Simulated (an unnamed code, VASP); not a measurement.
## One calculation of V2O5, two programs

```
V O
1.0
     1.76893   -5.02465    0.00000
     1.76893    5.02465    0.00000
     0.00000    0.00000   11.44293
V O
4 10
Direct
  0.70400 0.29600 0.60433
  0.29600 0.70400 0.39567
  0.29600 0.70400 0.10433
  0.70400 0.29600 0.89567
  0.76771 0.23229 0.75000
  0.54695 0.45305 0.61852
  0.25025 0.74975 0.56816
  0.74975 0.25025 0.43184
  0.45305 0.54695 0.38148
  0.23229 0.76771 0.25000
  0.45305 0.54695 0.11852
  0.54695 0.45305 0.88148
  0.74975 0.25025 0.06816
  0.25025 0.74975 0.93184
```

Alike in both runs: task electric field gradients; functional r2SCAN; k mesh 6 × 6 × 2; occupations fermi-dirac, width 0.02 eV; no spin polarisation.

|  | VASP | unnamed code |
| --- | --- | --- |
| version | VASP 6.6.1 | unnamed code |
| potentials or method | VASP PAW PBE potentials, release 64 (V_sv, O) | plane-wave PAW, scalar-relativistic |
| plane-wave cutoff (eV) | 520 | 500 |
| valence electrons in the cell | 112 | 112 |

VASP gave:

* gap on the k mesh at the Fermi level (eV): 2.46
* pressure (GPa): -1.1
* traceless stress, the component that is largest in VASP (GPa): -0.95
* rms of the force components (eV/Å): 0.161
* size of Vzz on the site where it differs most (V/Å²): 12.8

Problem. What did the unnamed code give for the same quantities?

Solution. gap on the k mesh at the Fermi level (eV): 2.46; pressure (GPa): -2.7; traceless stress, the component that is largest in VASP (GPa): -3.00; rms of the force components (eV/Å): 0.485; size of Vzz on the site where it differs most (V/Å²): 9.8.

VASP's potentials were made for PBE, not for r2SCAN. Atom by atom the forces differ by 0.325 eV/Å (rms over components). One of these differences is far larger than is usual between the two programs; its cause wasn't traced.

Run times:

|  | VASP | unnamed code |
| --- | --- | --- |
| wall time | not given | 73 s |
| run on | 1 core | 1 thread |
| processor | Intel Xeon Platinum 8488C (Sapphire Rapids) | Arm Neoverse V2 |
| launch command | `mpirun -np 1 vasp_std > vasp.out` | `dft run input.yaml --threads 1 --pin off --max-ram 2560MiB --backend cpu --events-out ev --progress --plain --runs-dir out` |

Each run was timed once on a shared host, so it is rough. A time includes anything else that the run computed. The unnamed code was a development build. These times show the scale of the cost.
